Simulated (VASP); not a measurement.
# LiCl (Fm-3m) in VASP: relaxation of cell and atoms with PBE

Aim: the relaxation of cell and atoms of LiCl with PBE.

Program: VASP 6.6.1. These are calculated values, not measurements. Logs are shortened: lines on timing, memory, paths and dates and some standing lists are left out, and cuts for length are marked.

## Step 1: The cell of the first run

The structure is cubic, space group Fm-3m (No. 225). The conventional cell has a = 5.130 Å, b = 5.130 Å, c = 5.130 Å, α = 90.00°, β = 90.00°, γ = 90.00°. Li (site symmetry m-3m) has 6 Cl at 2.56 Å within 3.4 Å. Cl (site symmetry m-3m) has 6 Li at 2.56 Å within 3.4 Å.

## Step 2: Relaxation of cell and atoms, PBE

INCAR reads:

```
PREC = Accurate
ENCUT = 750
EDIFF = 1E-7
ISMEAR = 0
SIGMA = 0.01
LREAL = F
LASPH = T
NELM = 120
ALGO = Normal
ISIF = 3
LWAVE = F
LCHARG = F
GGA = PE
IBRION = 2
NSW = 60
EDIFFG = -0.02
GGA_COMPAT = F
NELMIN = 4
```

KPOINTS reads:

```
regular mesh
0
Gamma
  5 5 5
```

POSCAR reads:

```
LiCl
1.0
    0.0000000000      2.5647700000      2.5647700000
    2.5647700000      0.0000000000      2.5647700000
    2.5647700000      2.5647700000      0.0000000000
Li Cl
1 1
Direct
    0.0000000000      0.0000000000      0.0000000000
    0.5000000000      0.5000000000      0.5000000000
```

Potentials or basis: VASP PAW PBE potentials, release 64 (Li_sv, Cl).

The run is started by

```bash
> cat potpaw_PBE.64/Li_sv/POTCAR potpaw_PBE.64/Cl/POTCAR > POTCAR
> mpirun -np 1 vasp_std > vasp.out
```

OUTCAR:

```text
PREC = Accurate
   ENCUT = 750
   EDIFF = 1E-7
   ISMEAR = 0
   LREAL = F
   LASPH = T
   NELM = 120
   ISIF = 3
   GGA = PE
   IBRION = 2
   NSW = 60
   EDIFFG = -0.02
   NELMIN = 4

 ion  position               nearest neighbor table
   1  0.000  0.000  0.000-   2 2.56   2 2.56   2 2.56   2 2.56   2 2.56   2 2.56
   2  0.500  0.500  0.500-   1 2.56   1 2.56   1 2.56   1 2.56   1 2.56   1 2.56

  LATTYP: Found a face centered cubic cell.
 ALAT       =     5.1295400000

  Lattice vectors:

 A1 = (   0.0000000000,   2.5647700000,   2.5647700000)
 A2 = (   2.5647700000,   0.0000000000,   2.5647700000)
 A3 = (   2.5647700000,   2.5647700000,   0.0000000000)

Analysis of symmetry for initial positions (statically):
=====================================================================
 Subroutine PRICEL returns:
 Original cell was already a primitive cell.

 Routine SETGRP: Setting up the symmetry group for a
 face centered cubic supercell.

 Subroutine GETGRP returns: Found 48 space group operations
 (whereof 48 operations were pure point group operations)
 out of a pool of 48 trial point group operations.

The static configuration has the point symmetry O_h .

Analysis of symmetry for dynamics (positions and initial velocities):
=====================================================================
 Subroutine PRICEL returns:
 Original cell was already a primitive cell.

 Routine SETGRP: Setting up the symmetry group for a
 face centered cubic supercell.

 Subroutine GETGRP returns: Found 48 space group operations
 (whereof 48 operations were pure point group operations)
 out of a pool of 48 trial point group operations.

The dynamic configuration has the point symmetry O_h .

 Subroutine INISYM returns: Found 48 space group operations
 (whereof 48 operations are pure point group operations),
 and found     1 'primitive' translations

----------------------------------------------------------------------------------------

                                     Primitive cell

  volume of cell :      33.7423

  direct lattice vectors                    reciprocal lattice vectors
     0.000000000  2.564770000  2.564770000    -0.194949255  0.194949255  0.194949255
     2.564770000  0.000000000  2.564770000     0.194949255 -0.194949255  0.194949255
     2.564770000  2.564770000  0.000000000     0.194949255  0.194949255 -0.194949255

  length of vectors
     3.627132518  3.627132518  3.627132518     0.337662014  0.337662014  0.337662014

  position of ions in fractional coordinates (direct lattice)
     0.000000000  0.000000000  0.000000000
     0.500000000  0.500000000  0.500000000

  ion indices of the primitive-cell ions
   primitive index   ion index
                 1           1
                 2           2

----------------------------------------------------------------------------------------

 KPOINTS: regular mesh

Automatic generation of k-mesh.
 Grid dimensions read from file:
 generate k-points for:    5    5    5

 Generating k-lattice:

  Cartesian coordinates                     Fractional coordinates (reciprocal lattice)
    -0.038989851  0.038989851  0.038989851     0.200000000  0.000000000  0.000000000
     0.038989851 -0.038989851  0.038989851     0.000000000  0.200000000  0.000000000
     0.038989851  0.038989851 -0.038989851     0.000000000  0.000000000  0.200000000

  Length of vectors
     0.067532403  0.067532403  0.067532403

  Shift w.r.t. Gamma in fractional coordinates (k-lattice)
     0.000000000  0.000000000  0.000000000

 Subroutine IBZKPT returns following result:
 ===========================================

 Found     10 irreducible k-points:

[... 57 lines left out ...]
   AEXX    =    0.0000 exact exchange contribution
   IVDW    =     0    specifies the selected vdW correction
   LEPSILON=     F    determine dielectric tensor
   LRPA    =     F    only Hartree local field effects (RPA)
 conjugate gradient relaxation of ions
 non-spin polarized calculation
 Gauss-broadening in eV      SIGMA  =   0.01
  energy-cutoff  :      750.00
  volume of cell :       33.74
 maximum number of plane-waves:      1596
   NGX = 17   NGY = 17   NGZ = 17

--------------------------------------- Ionic step        1  -------------------------------------------

 number of electron      10.0000002 magnetization

 Free energy of the ion-electron system (eV)
  ---------------------------------------------------
  ext. energy  EPLUGINS =         0.00000000
  ---------------------------------------------------
  free energy    TOTEN  =        -7.38245838 eV

  energy without entropy =       -7.38245838  energy(sigma->0) =       -7.38245838

 E-fermi :   0.6569     XC(G=0):  -8.7302

 val. band max:        0.5793295393   @ k =   0.0000   0.0000   0.0000
 cond. band min:       6.9127243072   @ k =   0.0000   0.0000   0.0000
 fundamental gap:      6.3333947679
 Fermi energy:         0.6568587024

 k-point     1 :       0.0000    0.0000    0.0000
  band No.  band energies     occupation
      1     -42.9369      2.00000
      2     -12.8176      2.00000
      3       0.5793      2.00000
      4       0.5793      2.00000
      5       0.5793      2.00000
      6       6.9127      0.00000
      7      12.5178      0.00000
      8      12.5178      0.00000
      9      12.5178      0.00000
[... 97 lines left out ...]
 k-point    10 :      -0.4000    0.4000    0.2000
  band No.  band energies     occupation
      1     -42.9336      2.00000
      2     -12.0720      2.00000
      3      -1.7460      2.00000
      4      -1.1448      2.00000
      5      -0.2834      2.00000
      6       9.7967      0.00000
      7      10.2003      0.00000
      8      10.4529      0.00000
      9      12.3122      0.00000

------------------------ aborting loop because EDIFF is reached ----------------------------------------

  FORCE on cell =-STRESS in cart. coord.  units (eV):
  Direction    XX          YY          ZZ          XY          YZ          ZX
  --------------------------------------------------------------------------------------
  -------------------------------------------------------------------------------------
  Total        0.0705563      0.0705563      0.0705563      0.0000000      0.0000000      0.0000000
  in kB        3.3502009      3.3502009      3.3502009      0.0000000      0.0000000      0.0000000
  external PRESSURE =       3.3502009 kB  Pullay stress =       0.0000000 kB

 VOLUME and BASIS-vectors are now :
 -----------------------------------------------------------------------------
  energy-cutoff  :      750.00
  volume of cell :       33.74
      direct lattice vectors                 reciprocal lattice vectors
     0.000000000  2.564770000  2.564770000    -0.194949255  0.194949255  0.194949255
     2.564770000  0.000000000  2.564770000     0.194949255 -0.194949255  0.194949255
     2.564770000  2.564770000  0.000000000     0.194949255  0.194949255 -0.194949255

 POSITION                                       TOTAL-FORCE (eV/Angst)
 -----------------------------------------------------------------------------------
      0.00000      0.00000      0.00000         0.000000      0.000000      0.000000
      2.56477      2.56477      2.56477        -0.000000     -0.000000     -0.000000
 -----------------------------------------------------------------------------------
    total drift:                               -0.000000     -0.000000      0.000000

  FREE ENERGIE OF THE ION-ELECTRON SYSTEM (eV)
  ---------------------------------------------------
  free  energy   TOTEN  =        -7.3824583825 eV

  energy  without entropy=       -7.3824583825  energy(sigma->0) =       -7.38245838

--------------------------------------- Ionic step        2  -------------------------------------------

 number of electron      10.0000002 magnetization

 Free energy of the ion-electron system (eV)
  ---------------------------------------------------
  ext. energy  EPLUGINS =         0.00000000
  ---------------------------------------------------
  free energy    TOTEN  =        -7.38270805 eV

  energy without entropy =       -7.38270805  energy(sigma->0) =       -7.38270805

 E-fermi :   0.5912     XC(G=0):  -8.7081

 val. band max:        0.5415170400   @ k =   0.0000   0.0000   0.0000
 cond. band min:       6.8457756404   @ k =   0.0000   0.0000   0.0000
 fundamental gap:      6.3042586004
 Fermi energy:         0.5912285725

 k-point     1 :       0.0000    0.0000    0.0000
  band No.  band energies     occupation
      1     -42.9833      2.00000
      2     -12.8375      2.00000
      3       0.5415      2.00000
      4       0.5415      2.00000
      5       0.5415      2.00000
      6       6.8458      0.00000
      7      12.4754      0.00000
      8      12.4754      0.00000
      9      12.4754      0.00000
[... 97 lines left out ...]
 k-point    10 :      -0.4000    0.4000    0.2000
  band No.  band energies     occupation
      1     -42.9800      2.00000
      2     -12.1011      2.00000
      3      -1.7655      2.00000
      4      -1.1677      2.00000
      5      -0.3139      2.00000
      6       9.7435      0.00000
      7      10.1471      0.00000
      8      10.4052      0.00000
      9      12.2466      0.00000

------------------------ aborting loop because EDIFF is reached ----------------------------------------

  FORCE on cell =-STRESS in cart. coord.  units (eV):
  Direction    XX          YY          ZZ          XY          YZ          ZX
  --------------------------------------------------------------------------------------
  -------------------------------------------------------------------------------------
  Total        0.0310130      0.0310130      0.0310130      0.0000000      0.0000000     -0.0000000
  in kB        1.4650864      1.4650864      1.4650864      0.0000000      0.0000000     -0.0000000
  external PRESSURE =       1.4650864 kB  Pullay stress =       0.0000000 kB

 VOLUME and BASIS-vectors are now :
 -----------------------------------------------------------------------------
  energy-cutoff  :      750.00
  volume of cell :       33.91
      direct lattice vectors                 reciprocal lattice vectors
     0.000000000  2.569135009  2.569135009    -0.194618032  0.194618032  0.194618032
     2.569135009 -0.000000000  2.569135009     0.194618032 -0.194618032  0.194618032
     2.569135009  2.569135009 -0.000000000     0.194618032  0.194618032 -0.194618032

 POSITION                                       TOTAL-FORCE (eV/Angst)
 -----------------------------------------------------------------------------------
      2.56914     -0.00000      2.56914         0.000000      0.000000      0.000000
      2.56914      2.56914      2.56914        -0.000000     -0.000000     -0.000000
 -----------------------------------------------------------------------------------
    total drift:                                0.000000     -0.000000      0.000000

  FREE ENERGIE OF THE ION-ELECTRON SYSTEM (eV)
  ---------------------------------------------------
  free  energy   TOTEN  =        -7.3827080516 eV

  energy  without entropy=       -7.3827080516  energy(sigma->0) =       -7.38270805

 reached required accuracy - stopping structural energy minimisation
```

Run time: 11 s. Hardware: 1 thread of Intel Xeon (Emerald Rapids), shared host; peak memory 0.17 GiB.

Results:

* Free energy: -7.3827 eV
* Relaxed volume: 16.96 Å³/atom
* Relaxed cell: a = 3.633 Å, b = 3.633 Å, c = 3.633 Å, α = 60.00°, β = 60.00°, γ = 60.00°
* Space group after relaxing (to 0.1 Å): Fm-3m (No. 225)
* Energy gained by relaxing: 0.1 meV/atom
* Ionic steps: 2
* Pressure after relaxing: 0.1 GPa
* Band gap on the k mesh: 6.30 eV

The path:
```csv
step,energy change (eV),largest force (eV/Å),pressure (GPa),volume (Å³)
1,0.0000,0.0000,0.34,33.74
2,-0.0002,0.0000,0.15,33.91
```

Final structure:
```
Li Cl
1.0
     0.00000    2.56914    2.56914
     2.56914    0.00000    2.56914
     2.56914    2.56914    0.00000
Li Cl
1 1
Cartesian
  2.5691 0.0000 2.5691
  2.5691 2.5691 2.5691
```

Caveat: the k points lie up to 0.42 Å⁻¹ apart in the final cell.
